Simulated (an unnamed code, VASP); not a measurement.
## Cs in VASP and in the unnamed code

The input INCAR:

```
PREC     = Accurate       # precision mode
ENCUT    = 600            # plane-wave cutoff, eV
EDIFF    = 1E-6           # SCF threshold, eV
ISMEAR   = -1             # smearing method
SIGMA    = 0.05           # smearing width, eV
LREAL    = False          # projectors in reciprocal space
LASPH    = True           # aspherical terms in the spheres
NELM     = 60             # most SCF steps
ALGO     = Normal         # electronic algorithm
ISIF     = 3              # what is computed and relaxed
LWAVE    = False          # write WAVECAR
LCHARG   = False          # write CHGCAR
GGA      = PS             # functional
IBRION   = 2              # ionic algorithm
NSW      = 60             # ionic steps
EDIFFG   = -0.01          # ionic threshold
```

File KPOINTS:

```
Automatic mesh
0
Gamma
  7 7 7
```

The input POSCAR:

```
Cs
1.0
   -2.7500754600      2.7500754600      4.0972389800
    2.7500754600     -2.7500754600      4.0972389800
    2.7500754600      2.7500754600     -4.0972389800
Cs
1
Direct
    0.0000000000      0.0000000000      0.0000000000
```

input.yaml

```yaml
crystal:
  lattice:
    - [-2.75007546, 2.75007546, 4.09723898]
    - [2.75007546, -2.75007546, 4.09723898]
    - [2.75007546, 2.75007546, -4.09723898]
  atoms:
    - { symbol: Cs, position: [0.0, 0.0, 0.0] }
hamiltonian:
  xc: pbesol
  pseudopotentials: { kind: paw }
kpoints:
  mp_grid: { grid: [7, 7, 7] }
scf:
  occupations: { method: fermi_dirac, width: 0.05 }
output:
  forces: true
  stress: true
  eigenvalues: true
  write_density: true
  write_potential: true
  elf: true
  volumetric_format: npy
relax:
  f_tol: 0.01
  max_steps: 40
  cell: { stress_tol: 0.05 }
```

Alike in both runs: task relaxation of cell and atoms; functional PBEsol; k mesh 7 × 7 × 7; occupations fermi-dirac, width 0.05 eV; no spin polarisation.

```csv
,VASP,unnamed code
version,VASP 6.6.1,unnamed code
potentials or method,"VASP PAW PBE potentials, release 64 (Cs_sv)",unnamed-code PAW
plane-wave cutoff (eV),600,420
valence electrons in the cell,9,9
```

The unnamed code gave:

```
gap on the k mesh at the Fermi level, each at its own relaxed structure (eV)  : none
relaxed volume (Å³/atom)                                                      : 108.77
relaxed length of the cell vector where the two differ most in proportion (Å) : 5.363
```

**Question.** Which values does VASP return?

**Answer.** gap on the k mesh at the Fermi level, each at its own relaxed structure (eV): none; relaxed volume (Å³/atom): 108.23; relaxed length of the cell vector where the two differ most in proportion (Å): 5.341.

VASP's potentials were made for PBE, not for PBEsol. A gap of «none» marks a metal or a gap that the smearing closes.

Spin-orbit coupling is off throughout. Noted on the unnamed code's run: the plane-wave basis is chosen anew once the cell has moved, so the energies of steps on either side of that aren't comparable.

Time and hardware:

- unnamed code: 13 s of wall time on 2 threads of an Arm Neoverse V1, started by `dft run input.yaml --threads 2 --pin off --max-ram 5632MiB --backend cpu --events-out ev --progress --plain --runs-dir out`.

Each time is that of a single run on a host shared with other jobs, which can slow it. The unnamed code's time covers its whole relaxation, of 8 steps. The unnamed code was a development build.
